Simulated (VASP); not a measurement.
AlAs, 2 atoms in the cell. It takes space group F-43m (No. 216, cubic). The conventional cell has a = 5.629 Å, b = 5.629 Å, c = 5.629 Å, α = 90.00°, β = 90.00°, γ = 90.00°. Within 3.2 Å of Al (site symmetry -43m) lie 4 As at 2.44 Å. As (site symmetry -43m) has 4 Al at 2.44 Å within 3.2 Å. 

* Program: VASP 6.6.1
* Task: single point
* Functional: LDA
* Potentials or basis: VASP PAW LDA potentials, release 64 (Al, As)
* Cutoff: 500 eV
* k mesh: 8 × 8 × 8
* Occupations: gaussian, width 0.02 eV
* Spin: no spin polarisation
* Dipole correction: no
* Further INCAR settings: ALGO = Normal; EDIFF = 1e-06; NBANDS = 11

Potentials or basis: VASP PAW LDA potentials, release 64 (Al, As).

Command:

```console
$ cat potpaw_LDA.64/Al/POTCAR potpaw_LDA.64/As/POTCAR > POTCAR
$ mpirun -np 1 vasp_std > vasp.out
```

Hardware: 1 thread of Intel Xeon 8259CL, on a shared host.

Task: How long does it take, and how much memory?

Result: Wall time 18 s on 1 thread of Intel Xeon 8259CL, with other jobs on the host, peak memory 0.15 GiB. Counts: scf iterations 12, k points 29.
